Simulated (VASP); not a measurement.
Ta: single point with PBEsol

System: Ta, a slab with vacuum.

```
CELL_PARAMETERS angstrom
4.64181 0.00000 0.00000
2.32091 4.01993 0.00000
0.00000 0.00000 28.31758
ATOMIC_POSITIONS crystal
Ta 0.66667 0.66667 0.29270
Ta 0.00000 0.00000 0.31887
Ta 0.33333 0.33333 0.34612
Ta 0.66667 0.66667 0.38486
Ta 0.00000 0.00000 0.41552
Ta 0.33333 0.33333 0.44872
Ta 0.66667 0.66667 0.48483
Ta 0.00000 0.00000 0.51517
Ta 0.33333 0.33333 0.55128
Ta 0.66667 0.66667 0.58448
Ta 0.00000 0.00000 0.61514
Ta 0.33333 0.33333 0.65388
Ta 0.66667 0.66667 0.68113
Ta 0.00000 0.00000 0.70730
```

| Item | Value |
| --- | --- |
| Program | VASP 6.6.1 |
| Task | single point |
| Functional | PBEsol |
| Potentials or basis | VASP PAW PBE potentials, release 64 (Ta_pv) |
| Cutoff | 520 eV |
| k mesh | 8 × 8 × 1 |
| Occupations | methfessel-paxton, width 0.1 eV |
| Spin | no spin polarisation |

| Quantity | Value |
| --- | --- |
| Largest force | 0.039 eV/Å |
| Band gap on the k mesh | zero (bands 77 and 78 overlap by 0.12 eV) |

Forces on the atoms (eV/Å):
```
Ta   0.000  0.000 -0.039
Ta   0.000  0.000 -0.009
Ta   0.000  0.000  0.005
Ta   0.000  0.000  0.013
Ta   0.000  0.000 -0.005
Ta   0.000  0.000  0.000
Ta   0.000  0.000 -0.003
Ta   0.000  0.000  0.003
Ta   0.000  0.000  0.000
Ta   0.000  0.000  0.005
Ta   0.000  0.000 -0.013
Ta   0.000  0.000 -0.005
Ta   0.000  0.000  0.009
Ta   0.000  0.000  0.039
```

Levels at points of the mesh, in eV from the Fermi level:
```
           k point  band 73  band 74  band 75  band 76  band 77  band 78  band 79  band 80  band 81  band 82
(0.00, 0.00, 0.00)    -0.78    -0.66    -0.66    -0.10    -0.10    -0.08    -0.07     0.36     0.36     0.61
(0.50, 0.00, 0.00)    -0.64    -0.59    -0.54    -0.48    -0.44     0.06     0.18     0.39     0.80     0.95
```

It took 52 min on 1 thread of Intel Xeon 8259CL (shared host), peak memory 0.79 GiB.

Caveat: the PAW data sets were made with another functional, which shifts forces and pressure a little; spin-orbit coupling is left out, which moves the levels of the heavy elements.
